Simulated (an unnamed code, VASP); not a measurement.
**One calculation of W, two programs**

INCAR

```
PREC = Accurate
ENCUT = 400
EDIFF = 1E-6
ISMEAR = 1
SIGMA = 0.1
LREAL = F
LASPH = T
NELM = 120
ALGO = Normal
ISIF = 2
LWAVE = F
LCHARG = F
LDIPOL = T
IDIPOL = 3
DIPOL = 0.5 0.5 0.500
GGA = PS
NBANDS = 36
GGA_COMPAT = F
NELMDL = -8
```

The input KPOINTS:

```
Automatic mesh
0
Gamma
  5 12 1
```

The input POSCAR:

```
W
1.0
    6.8749655660      0.0000000000      0.0000000000
   -0.3618402930      2.7077648100      0.0000000000
    0.0000000000      0.0000000000     18.5291871080
W
4
Direct
    0.0000000000      0.0000000000      0.4317512664
    0.6428571429      0.2142857143      0.4772504221
    0.2857142857      0.4285714286      0.5227495779
    0.9285714286      0.6428571429      0.5682487336
```

Input for the unnamed code:

```yaml
crystal:
  lattice:
    - [6.874965566, 0.0, 0.0]
    - [-0.361840293, 2.70776481, 0.0]
    - [0.0, 0.0, 18.529187108]
  atoms:
    - { symbol: W, position: [0.0, 0.0, 0.4317512664] }
    - { symbol: W, position: [0.6428571429, 0.2142857143, 0.4772504221] }
    - { symbol: W, position: [0.2857142857, 0.4285714286, 0.5227495779] }
    - { symbol: W, position: [0.9285714286, 0.6428571429, 0.5682487336] }
kpoints:
  mp_grid: { grid: [5, 12, 1] }
scf:
  occupations: { method: cold, width: 0.1 }
hamiltonian:
  xc: pbesol
  pseudopotentials: { kind: paw, paw: { folder: soft_1 } }
output:
  forces: true
  stress: false
  populations: false
efield:
  axis: 3
  dipole_correction: true
```

Alike in both runs: task single point; functional PBEsol; k mesh 5 × 12 × 1; no spin polarisation.

```csv
,VASP,unnamed code
version,VASP 6.6.1,unnamed code
potentials or method,"VASP PAW PBE potentials, release 64 (W_sv)","plane-wave PAW, scalar-relativistic"
plane-wave cutoff (eV),400,420
occupations,"methfessel-paxton of order 1, width 0.1 eV","cold, width 0.1 eV"
valence electrons in the cell,56,56
```

The unnamed code gave:

```
rms of the force components (eV/Å) : 1.423
```

Problem. What did VASP give for the same quantities?

Solution. rms of the force components (eV/Å): 1.414.

VASP's potentials were made for PBE, not for PBEsol, and the unnamed code warns of the same on its side. Atom by atom the forces differ by 0.010 eV/Å (rms over components).

Spin-orbit coupling is off throughout.

Time and hardware:

- unnamed code: 24 s of wall time on 2 threads of an Intel Xeon at 2.6 GHz (Ice Lake), started by `dft run input.yaml --threads 2 --pin off --max-ram 4096MiB --backend cpu --events-out ev --progress --plain --runs-dir out`.

Each run was timed once on a shared host, so it is rough. A time includes anything else that the run computed. The unnamed code was a development build.
